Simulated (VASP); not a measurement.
Here is a VASP 6.6.1 calculation.

INCAR

```
SYSTEM = Ag
PREC = Accurate
ENCUT = 400
EDIFF = 1E-6
ISMEAR = -1
SIGMA = 0.05
LREAL = .FALSE.
LASPH = .TRUE.
NELM = 200
ALGO = Normal
ISIF = 2
LWAVE = .FALSE.
LCHARG = .TRUE.
LNONCOLLINEAR = .TRUE.
MAGMOM = 0 0 0
LORBIT = 11
LSORBIT = .TRUE.
GGA_COMPAT = .FALSE.
LORBMOM = .TRUE.
LMAXMIX = 4
LDIPOL = .TRUE.
IDIPOL = 3
DIPOL = 0.5 0.5 0.500
GGA = PE
LVHAR = .TRUE.
LVACPOTAV = .TRUE.
NBANDS = 22
NELMDL = -8
```

File KPOINTS:

```
Automatic mesh
0
G
  12 12 1
  0 0 0
```

POSCAR

```
Ag
1.0
    2.7971058870      0.0000000000      0.0000000000
   -1.3985529435      2.4223647552      0.0000000000
    0.0000000000      0.0000000000     16.0000000000
Ag
1
Direct
    0.0000000000      0.0000000000      0.5000000000
```

Potentials or basis: VASP PAW PBE potentials, release 64 (Ag).

Launch:

```bash
$ cat potpaw_PBE.64/Ag/POTCAR > POTCAR
$ mpirun -np 1 vasp_ncl > vasp.out
```

Task: Estimate the net moment.

Result: 0.00 μB per cell.

Moments on the atoms (μB; x, y, z):
```
Ag  0.00 0.00 0.00
```

Cost: the PBE single point with spin-orbit coupling behind this took 2.3 min on one MPI rank of Intel Xeon (Emerald Rapids). The host was shared with other jobs.
